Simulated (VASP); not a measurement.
SiSnF2: single point with r2SCAN

The system is SiSnF2, a slab with vacuum.

```xyz
4
Lattice="4.4160 0.0000 0.0000 -2.2080 3.8243 0.0000 0.0000 0.0000 32.0051" Properties=species:S:1:pos:R:3 pbc="T T T"
Si    0.0000    2.5496   10.3372
Sn    2.2080    1.2748    9.6717
F     0.0000    2.5496   11.9564
F     2.2080    1.2748    7.7492
```

```
Program             : VASP 6.6.1
Task                : single point
Functional          : r2SCAN
Potentials or basis : VASP PAW PBE potentials, release 64 (Si, Sn_d, F)
Cutoff              : 580 eV
k mesh              : 6 × 6 × 1
Occupations         : gaussian, width 0.01 eV
Spin                : no spin polarisation
```

```json
{
  "Largest force": "0.246 eV/Å",
  "Band gap on the k mesh": "0.61 eV"
}
```

Forces in eV/Å, atoms in the order of the input:
```
Si   0.000  0.000 -0.225
Sn   0.000  0.000  0.246
F    0.000  0.000  0.223
F    0.000  0.000 -0.243
```

Levels at points of the mesh, in eV from the valence-band top:
```
           k point  band 14  band 15  band 16  band 17  band 18  band 19
(0.00, 0.00, 0.00)    -3.54     0.00     0.00     0.61     2.42     3.80
(0.50, 0.00, 0.00)    -3.64    -3.30    -1.12     1.76     3.79     4.83
```

It took 13 min on 1 thread of AMD EPYC 7R13 (shared host), peak memory 0.79 GiB.

Caveat: the PAW data sets were made with another functional, which shifts forces and pressure a little; spin-orbit coupling is left out, which moves the levels of the heavy elements.
